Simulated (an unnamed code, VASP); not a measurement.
**SiO2: VASP beside the unnamed code**

```xyz
18
Lattice="3.7516 -8.0991 0.0000 3.7516 8.0991 0.0000 0.0000 0.0000 5.2300" Properties=species:S:1:pos:R:3 pbc="T T T"
Si    1.5496    3.1774    1.3075
Si    1.5496   -3.1774    3.9225
Si    5.9535    3.1774    1.3075
Si    5.9535   -3.1774    3.9225
Si    3.7516    0.9218    1.3075
Si    3.7516   -0.9218    3.9225
O     1.8758    4.0495    2.6150
O     1.8758   -4.0495    2.6150
O     1.8758   -4.0495    0.0000
O     1.8758    4.0495    0.0000
O     2.4292    1.8369    1.3075
O     2.4292   -1.8369    3.9225
O     5.0739    1.8369    1.3075
O     5.0739   -1.8369    3.9225
O     3.7516   -5.3473    1.3075
O     3.7516    5.3473    3.9225
O     3.7516    0.0000    0.0000
O     3.7516    0.0000    2.6150
```

Alike in both runs: task relaxation of cell and atoms; functional PBEsol; k mesh 4 × 4 × 6; occupations gaussian, width 0.02 eV; no spin polarisation.

|  | VASP | unnamed code |
| --- | --- | --- |
| version | VASP 6.6.1 | unnamed code |
| potentials or method | VASP PAW PBE potentials, release 64 (Si, O) | scalar-relativistic, plane waves, PAW |
| plane-wave cutoff (eV) | 600 | 420 |
| valence electrons in the cell | 96 | 96 |

|  | VASP | unnamed code | unnamed code less VASP |
| --- | --- | --- | --- |
| gap on the k mesh at the Fermi level, each at its own relaxed structure (eV) | 5.52 | 5.52 | +0.006 |
| relaxed volume (Å³/atom) | 17.89 | 17.86 | -0.031 |
| relaxed length of the cell vector where the two differ most in proportion (Å) | 5.254 | 5.251 | -0.0027 |

VASP's potentials were made for PBE, not for PBEsol. The unnamed code's warnings: xc potential rough in thin density.

How long it took:

- unnamed code: 88 s of wall time on 4 threads of an Arm Neoverse V2, started by `dft run input.yaml --threads 4 --pin off --max-ram 9216MiB --backend cpu --events-out ev --progress --plain --runs-dir out`.

Each time is that of a single run on a host shared with other jobs, which can slow it. The unnamed code's time covers its whole relaxation, of 7 steps. The unnamed code was a development build.
